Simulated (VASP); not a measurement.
# HfS2 (P-3m1) in VASP: further runs

The runs below take HfS2 through single point, with HSE06, r2SCAN.

Program: VASP 6.6.1. These are calculated values, not measurements. Logs are shortened: lines on timing, memory, paths and dates and some standing lists are left out, and cuts for length are marked.

**1. The cell of the first run**

It takes space group P-3m1 (No. 164, trigonal). Conventional cell: a = 3.558 Å, b = 3.558 Å, c = 5.761 Å, α = 90.00°, β = 90.00°, γ = 120.00°. Within 3.3 Å of Hf (site symmetry -3m) lie 6 S at 2.52 Å. S (site symmetry 3m) has 3 Hf at 2.52 Å within 3.3 Å.

**2. Single point, HSE06 (strain -2.0%)**

Contents of POSCAR:

```
HfS2
1.0
    3.5576900393      0.0000000000      0.0000000000
   -1.7788450196      3.0810499528      0.0000000000
    0.0000000000      0.0000000000      5.7607909876
Hf S
1 2
Direct
    0.0000000000      0.0000000000      0.0000000000
    0.3333333333      0.6666666667      0.2541768763
    0.6666666667      0.3333333333      0.7458231237
```

Contents of INCAR.step1:

```
SYSTEM = HfS2
  PREC = Accurate
  ENCUT = 400
  EDIFF = 1E-5
  ISMEAR = 0
  SIGMA = 0.01
  LREAL = .False.
  LASPH = .True.
  NELM = 120
  ALGO = Normal
  ISIF = 2
  LWAVE = .True.
  GGA = PE
  NBANDS = 18
  GGA_COMPAT = .False.
```

Contents of INCAR.step2:

```
SYSTEM = HfS2
  PREC = Accurate
  ENCUT = 400
  EDIFF = 1E-6
  ISMEAR = 0
  SIGMA = 0.01
  LREAL = .False.
  LASPH = .True.
  NELM = 120
  ALGO = Normal
  ISIF = 2
  LWAVE = .False.
  LCHARG = .True.
  GGA = PE
  LHFCALC = .True.
  HFSCREEN = 0.2079
  PRECFOCK = Normal
  LELF = .True.
  LVHAR = .True.
  ISTART = 1
  NBANDS = 18
  GGA_COMPAT = .False.
```

Contents of KPOINTS:

```
Automatic mesh
0
Gamma
  6 6 4
  0 0 0
```

Potentials or basis: VASP PAW PBE potentials, release 64 (Hf_pv, S).

Command:

```console
cat potpaw_PBE.64/Hf_pv/POTCAR potpaw_PBE.64/S/POTCAR > POTCAR
cp INCAR.step1 INCAR
mpirun -np 1 vasp_std > vasp.out
cp INCAR.step2 INCAR
mpirun -np 1 vasp_std > vasp.out
```

OUTCAR:

```text
SYSTEM = HfS2
   PREC = Accurate
   ENCUT = 400
   EDIFF = 1E-6
   ISMEAR = 0
   LREAL = .False.
   LASPH = .True.
   NELM = 120
   ISIF = 2
   GGA = PE
   LHFCALC = .True.
   HFSCREEN = 0.2079
   PRECFOCK = Normal
   ISTART = 1

 ion  position               nearest neighbor table
   1  0.000  0.000  0.000-   2 2.52   3 2.52   2 2.52   3 2.52   3 2.52   2 2.52
   2  0.333  0.667  0.254-   1 2.52   1 2.52   1 2.52
   3  0.667  0.333  0.746-   1 2.52   1 2.52   1 2.52

  LATTYP: Found a hexagonal cell.
 ALAT       =     3.5576900393
 C/A-ratio  =     1.6192503911

  Lattice vectors:

 A1 = (   3.5576900393,   0.0000000000,   0.0000000000)
 A2 = (  -1.7788450196,   3.0810499528,   0.0000000000)
 A3 = (   0.0000000000,   0.0000000000,   5.7607909876)

Analysis of symmetry for initial positions (statically):
=====================================================================
 Subroutine PRICEL returns:
 Original cell was already a primitive cell.

 Routine SETGRP: Setting up the symmetry group for a
 hexagonal supercell.

 Subroutine GETGRP returns: Found 12 space group operations
 (whereof 12 operations were pure point group operations)
 out of a pool of 24 trial point group operations.

The static configuration has the point symmetry D_3d.

Analysis of symmetry for dynamics (positions and initial velocities):
=====================================================================
 Subroutine PRICEL returns:
 Original cell was already a primitive cell.

 Routine SETGRP: Setting up the symmetry group for a
 hexagonal supercell.

 Subroutine GETGRP returns: Found 12 space group operations
 (whereof 12 operations were pure point group operations)
 out of a pool of 24 trial point group operations.

The dynamic configuration has the point symmetry D_3d.

 Subroutine INISYM returns: Found 12 space group operations
 (whereof 12 operations are pure point group operations),
 and found     1 'primitive' translations

----------------------------------------------------------------------------------------

                                     Primitive cell

  volume of cell :      63.1465

  direct lattice vectors                    reciprocal lattice vectors
[... 93 lines left out ...]
   NFREE  =      0    steps in history (QN), initial steepest desc. (CG)
   ISIF   =      2    stress and relaxation
   ISYM   =      3    0-nonsym 1-usesym 2-fastsym
   POTIM  = 0.5000    time-step for ionic-motion
   TEBEG  =    0.0;   TEEND  =   0.0 temperature during run
   PSTRESS=    0.0 pullay stress
   NELECT =      22.0000    total number of electrons
   NUPDOWN=      -1.0000    fix difference up-down
   EMIN   =  10.00;   EMAX   =-10.00  energy-range for DOS
   EFERMI =   0.00;   METHOD = LEGACY
   ISMEAR =     0;   SIGMA  =   0.01  broadening in eV -4-tet -1-fermi 0-gaus
   EFERMI_NEDOS =   21; number of points for ismear=-14 and -15
   IALGO  =     38    algorithm
   IMIX   =      1    mixing-type and parameters
     AMIX     =   0.40;   BMIX     =  1.00
     AMIX_MAG =   1.60;   BMIX_MAG =  1.00
  volume/ion in A,a.u.               =      21.05       142.04
  Fermi-wavevector in a.u.,A,eV,Ry     =   1.151948  2.176865 18.054704  1.326983
  Thomas-Fermi vector in A             =   2.288602
   LORBIT       =      0    0 simple, 1 ext, 2 COOP (PROOUT), +10 PAW based schemes
   GGA     = PE    functional components
   LHFCALC =     T    Hartree Fock is set to
   PRECFOCK=normal    Normal, Fast or Accurate (Low or Medium for compatibility)
   ENCUT4O =  -1.0   cutoff for four orbital integrals eV
   NKREDX  =     1    reduce k-point grid by
   NKREDY  =     1    reduce k-point grid by
   NKREDZ  =     1    reduce k-point grid by
   AEXX    =    0.2500 exact exchange contribution
   HFSCREEN=    0.2079 screening length (either q_TF or 0.3 A-1)
   HFSCREENC=   0.2079 screening length for correlation (either q_TF or 0.3 A-1)
   ENCUTFOCK=  -1.0 apply spherical cutoff to Coloumb kernel
   IVDW    =     0    specifies the selected vdW correction
   LEPSILON=     F    determine dielectric tensor
   LRPA    =     F    only Hartree local field effects (RPA)
 non-spin polarized calculation
 Gauss-broadening in eV      SIGMA  =   0.01
  energy-cutoff  :      400.00
  volume of cell :       63.15
 maximum number of plane-waves:      1182
 NGX is ok and might be reduce to    24

 number of electron      22.0000004 magnetization

 Free energy of the ion-electron system (eV)
  ---------------------------------------------------
  ext. energy  EPLUGINS =         0.00000000
  ---------------------------------------------------
  free energy    TOTEN  =       -26.87395118 eV

  energy without entropy =      -26.87395118  energy(sigma->0) =      -26.87395118

 E-fermi :   3.4895     XC(G=0):  -8.2622

 val. band max:        3.4199629187   @ k =   0.0000   0.0000   0.0000
 cond. band min:       4.9678882530   @ k =   0.5000   0.0000   0.5000
 fundamental gap:      1.5479253342
 Fermi energy:         3.4894878993

 k-point     1 :       0.0000    0.0000    0.0000
  band No.  band energies     occupation
      1     -29.4083      2.00000
      2     -29.2556      2.00000
      3     -29.2556      2.00000
      4     -11.4285      2.00000
      5      -9.3646      2.00000
      6      -2.3296      2.00000
[... 481 lines left out ...]
      5      -9.5115      2.00000
      6      -0.9890      2.00000
[... 10 lines left out ...]
     17      12.7730      0.00000
     18      13.6948      0.00000

------------------------ aborting loop because EDIFF is reached ----------------------------------------

  FORCE on cell =-STRESS in cart. coord.  units (eV):
  Direction    XX          YY          ZZ          XY          YZ          ZX
  --------------------------------------------------------------------------------------
  -------------------------------------------------------------------------------------
  Total        1.5557357      1.5557357      0.6665797      0.0000000      0.0000000     -0.0000000
  in kB       39.4727543     39.4727543     16.9127292      0.0000000      0.0000000     -0.0000000
  external PRESSURE =      31.9527459 kB  Pullay stress =       0.0000000 kB

 VOLUME and BASIS-vectors are now :
 -----------------------------------------------------------------------------
  energy-cutoff  :      400.00
  volume of cell :       63.15
      direct lattice vectors                 reciprocal lattice vectors
     3.557690039  0.000000000  0.000000000     0.281081260  0.162282341  0.000000000
    -1.778845020  3.081049953  0.000000000     0.000000000  0.324564683  0.000000000
     0.000000000  0.000000000  5.760790988     0.000000000  0.000000000  0.173587273

 POSITION                                       TOTAL-FORCE (eV/Angst)
 -----------------------------------------------------------------------------------
      0.00000      0.00000      0.00000         0.000000      0.000000      0.000000
     -0.00000      2.05403      1.46426        -0.000000      0.000000     -0.198983
      1.77885      1.02702      4.29653         0.000000      0.000000      0.198983
 -----------------------------------------------------------------------------------
    total drift:                               -0.000000      0.000000     -0.000000

  FREE ENERGIE OF THE ION-ELECTRON SYSTEM (eV)
  ---------------------------------------------------
  free  energy   TOTEN  =       -26.8739511762 eV

  energy  without entropy=      -26.8739511762  energy(sigma->0) =      -26.87395118
```

OSZICAR.step1:

```text
N       E                     dE             d eps       ncg     rms          rms(c)
DAV:   1     0.779218985564E+02    0.77922E+02   -0.94798E+03   864   0.893E+02
DAV:   2    -0.200271802328E+02   -0.97949E+02   -0.95610E+02  1140   0.211E+02
DAV:   3    -0.244490658761E+02   -0.44219E+01   -0.44063E+01  1156   0.400E+01
DAV:   4    -0.244949420165E+02   -0.45876E-01   -0.45849E-01  1148   0.484E+00
DAV:   5    -0.244958138624E+02   -0.87185E-03   -0.87179E-03  1132   0.615E-01    0.524E+01
DAV:   6    -0.229084475119E+02    0.15874E+01   -0.39328E+00   960   0.971E+00    0.381E+01
DAV:   7    -0.228712951591E+02    0.37152E-01   -0.16307E+00   992   0.727E+00    0.331E+00
DAV:   8    -0.228121584472E+02    0.59137E-01   -0.24651E-01   910   0.286E+00    0.191E+00
DAV:   9    -0.228081719178E+02    0.39865E-02   -0.31513E-02  1088   0.100E+00    0.641E-01
DAV:  10    -0.228083324891E+02   -0.16057E-03   -0.31272E-03   984   0.294E-01    0.404E-01
DAV:  11    -0.228083957333E+02   -0.63244E-04   -0.22196E-04  1090   0.924E-02    0.176E-01
DAV:  12    -0.228083856524E+02    0.10081E-04   -0.48192E-05   966   0.386E-02    0.230E-02
DAV:  13    -0.228083874729E+02   -0.18205E-05   -0.52284E-06   550   0.138E-02
   1 F= -.22808387E+02 E0= -.22808387E+02  d E =-.568273E-48
```

Run time: 46 min. Hardware: 1 thread of Intel Xeon Platinum 8259CL at 2.50GHz (Skylake/Cascade Lake), shared host; peak memory 0.28 GiB.

Results:

```
Free energy            : -26.8740 eV
Pressure               : 3.2 GPa
Largest force          : 0.199 eV/Å
Band gap on the k mesh : 1.55 eV (least direct gap 2.64 eV)
```

Forces in eV/Å, atoms in the order of the input:
```
Hf   0.000  0.000  0.000
S    0.000  0.000 -0.199
S    0.000  0.000  0.199
```

Stress tensor (GPa, compression positive):
```
3.95 0.00 0.00
0.00 3.95 0.00
0.00 0.00 1.69
```

Caveat: the cell differs from its parent crystal (strain -2.0%); the cell stands under pressure; the PAW data sets were made with another functional, which shifts forces and pressure a little; spin-orbit coupling is left out, which moves the levels of the heavy elements.

**3. Single point, r2SCAN, non-collinear spin, zero start, spin-orbit coupling (strain +4.0%)**

Contents of POSCAR:

```
HfS2
1.0
    3.7755077968      0.0000000000      0.0000000000
   -1.8877538984      3.2696856642      0.0000000000
    0.0000000000      0.0000000000      6.1134924766
Hf S
1 2
Direct
    0.0000000000      0.0000000000      0.0000000000
    0.3333333333      0.6666666667      0.2253599494
    0.6666666667      0.3333333333      0.7746400506
```

Contents of INCAR.step1:

```
SYSTEM = HfS2
PREC = Accurate
ENCUT = 550
ISMEAR = 0
SIGMA = 0.01
LREAL = .False.
LASPH = .True.
NELM = 200
LNONCOLLINEAR = .True.
MAGMOM = 0 0 0 0 0 0 0 0 0
LSORBIT = .True.
GGA_COMPAT = .False.
LMAXMIX = 4
NBANDS = 35
GGA = PE
ALGO = Normal
EDIFF = 1E-5
LWAVE = .True.
LCHARG = .False.
```

Contents of INCAR.step2:

```
SYSTEM = HfS2
PREC = Accurate
ENCUT = 550
EDIFF = 1E-6
ISMEAR = 0
SIGMA = 0.01
LREAL = .False.
LASPH = .True.
NELM = 200
ALGO = Normal
ISIF = 2
LWAVE = .False.
LCHARG = .False.
LNONCOLLINEAR = .True.
MAGMOM = 0 0 0 0 0 0 0 0 0
LORBIT = 11
LSORBIT = .True.
GGA_COMPAT = .False.
LORBMOM = .True.
LMAXMIX = 4
METAGGA = R2SCAN
LMIXTAU = .True.
NBANDS = 35
ISTART = 1
```

Contents of KPOINTS:

```
Automatic mesh
0
Gamma
  12 12 4
  0 0 0
```

Potentials or basis: VASP PAW PBE potentials, release 64 (Hf_pv, S).

Command:

```console
cat potpaw_PBE.64/Hf_pv/POTCAR potpaw_PBE.64/S/POTCAR > POTCAR
cp INCAR.step1 INCAR
mpirun -np 1 vasp_ncl > vasp.out
cp INCAR.step2 INCAR
mpirun -np 1 vasp_ncl > vasp.out
```

It took 23 min on 1 thread of Oxide Virtual Turin-like, shared host; peak memory 0.59 GiB.

The run converged. Its results:

```yaml
Free_energy: -67.1672 eV
Pressure: -4.3 GPa
Largest_force: 0.112 eV/Å
Net_moment: 0.00 μB per cell
Valence_electrons_inside_the_program's_atomic_spheres: Hf 8.16; S 3.78
```

Forces on the atoms (eV/Å):
```
Hf   0.000  0.000  0.000
S    0.000  0.000 -0.112
S    0.000  0.000  0.112
```

Stress tensor (GPa, compression positive):
```
-6.02  0.00  0.00
 0.00 -6.02  0.00
 0.00  0.00 -0.83
```

Moments on the atoms (μB; x, y, z):
```
Hf  0.00 0.00 0.00
S   0.00 0.00 0.00
S   0.00 0.00 0.00
```

Caveat: the cell differs from its parent crystal (strain +4.0%); the stress differs along the axes, from -6 to -1 GPa; the PAW data sets were made with another functional, which shifts forces and pressure a little.

[end of part 1 of 2]
